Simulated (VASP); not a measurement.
A run of VASP 6.6.1 is set up as follows.

INCAR

```
ALGO     = Normal         # electronic algorithm
EDIFF    = 1E-6           # SCF threshold, eV
ENCUT    = 520            # plane-wave cutoff, eV
GGA      = PS             # functional
ISIF     = 2              # what is computed and relaxed
ISMEAR   = -1             # smearing method
LASPH    = True           # aspherical terms in the spheres
LCHARG   = False          # write CHGCAR
LREAL    = Auto         
LWAVE    = False          # write WAVECAR
NBANDS   = 78             # bands
NELM     = 100            # most SCF steps
PREC     = Accurate       # precision mode
SIGMA    = 0.039          # smearing width, eV
```

Contents of KPOINTS:

```
k-points
0
Gamma
  2 2 2
```

File POSCAR:

```
KScS2
1.0
    8.0196020000      0.0000000000      0.0000000000
    0.0000000000      8.0196020000      0.0000000000
    0.0000000000      0.0000000000      5.4310110000
K S Sc
4 8 4
Direct
   -0.0124830384      0.0121690578     -0.0272280796
   -0.0078384189      0.5084631382      0.0154833050
    0.4811332283     -0.0010428198      0.0041620243
    0.5043044530      0.5032490390     -0.0074801911
    0.0073380200     -0.0112075387      0.4897287080
    0.2432530941      0.2578843688     -0.0484941017
    0.0019356322      0.4946686880      0.4979780008
    0.2393288345      0.7559587122      0.0506441618
    0.5221649404      0.0059779775      0.5010914174
    0.7350937116      0.2368095075     -0.0398627438
    0.4826942783      0.5281441648      0.4996090047
    0.7484074646      0.7538216984      0.0353797847
    0.2771004097      0.2525543038      0.5349974434
    0.2621044037      0.7422586557      0.4664190516
    0.7612779288      0.2518835723      0.5507365019
    0.7650660220      0.7638564856      0.4578541638
```

Potentials or basis: VASP PAW PBE potentials, release 64 (K_sv, S, Sc_sv).

Command:

```sh
$ cat potpaw_PBE.64/K_sv/POTCAR potpaw_PBE.64/S/POTCAR potpaw_PBE.64/Sc_sv/POTCAR > POTCAR
$ mpirun -np 1 vasp_std > vasp.out
```

Q: Estimate the pressure.

A: 4.1 GPa.

Q: What does it give for the band gap on the k mesh?

A: 0.65 eV.

Forces in eV/Å, atoms in the order of the input:
```
K    0.623 -0.393  1.125
K    0.039 -0.422 -1.041
K    0.182 -0.155 -0.159
K   -0.105  0.066  0.467
S   -0.223  0.154 -0.629
S    0.090  0.015  0.374
S   -0.226 -0.137  0.886
S   -0.023 -0.150 -0.721
S   -0.092  0.319  0.093
S   -0.043  0.777  0.787
S    0.285 -0.702 -0.212
S   -0.239  0.168 -0.326
Sc  -0.274  0.201 -0.537
Sc  -0.555  0.222  0.642
Sc   0.418 -0.214 -1.222
Sc   0.143  0.251  0.471
```

Caveat: the k points lie up to 0.58 Å⁻¹ apart; the atoms stand as in a frame of molecular dynamics; the PAW data sets were made with another functional, which shifts forces and pressure a little. A k mesh can miss the band edges.

The PBEsol single point behind this (16 atoms in its input) took 3.1 min (wall time) on one MPI rank of Intel Xeon 6975P-C (Granite Rapids). The host was shared, so the time is rough.
